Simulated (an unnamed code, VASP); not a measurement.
# Si2As: VASP beside the unnamed code

```xyz
6
Lattice="3.7802 0.0000 0.0000 0.0000 7.1389 0.0000 0.0000 0.0000 4.8243" Properties=species:S:1:pos:R:3 pbc="T T T"
Si    0.0000    5.9445    2.0576
Si    0.0000    1.1944    2.0576
Si    1.8901    2.3751    2.7667
Si    1.8901    4.7639    2.7667
As    0.0000    0.0000    4.7921
As    1.8901    3.5695    0.0321
```

Alike in both runs: functional PBE; k mesh 6 × 4 × 4; occupations gaussian, width 0.1 eV; no spin polarisation.

The unnamed code relaxed the structure, and its values are those at the end. VASP's run is a single point on that final structure, the one shown.

|  | VASP | unnamed code |
| --- | --- | --- |
| version | VASP 6.6.1 | unnamed code |
| potentials or method | VASP PAW PBE potentials, release 64 (Si, As) | scalar-relativistic, plane waves, PAW |
| plane-wave cutoff (eV) | 520 | 420 |
| valence electrons in the cell | 26 | 46 |

```tsv
	VASP	unnamed code	unnamed code less VASP
gap on the k mesh at the Fermi level (eV)	none	none	-
pressure (GPa)	0.0	0.0	-0.05
rms of the force components (eV/Å)	0.012	0.005	-0.0066
```

A gap of «none» marks a metal or a gap that the smearing closes. VASP's potentials hold 26 valence electrons a cell and the unnamed code's 46, so a difference there can come from the potentials and not from the codes.

How long it took:

|  | VASP | unnamed code |
| --- | --- | --- |
| wall time | not given | 180 s |
| run on | 1 core | 1 thread |
| processor | Intel Xeon Platinum 8559C (Emerald Rapids) | Arm Neoverse V1 |
| launch command | `mpirun -np 1 vasp_std > vasp.out` | `dft run input.yaml --threads 1 --pin off --max-ram 2560MiB --backend cpu --events-out ev --progress --plain --runs-dir out` |

Each run was timed once on a host shared with other jobs, which can slow it. The unnamed code's time covers its whole relaxation, of 20 steps. The unnamed code was a development build. These times show the scale of the cost.
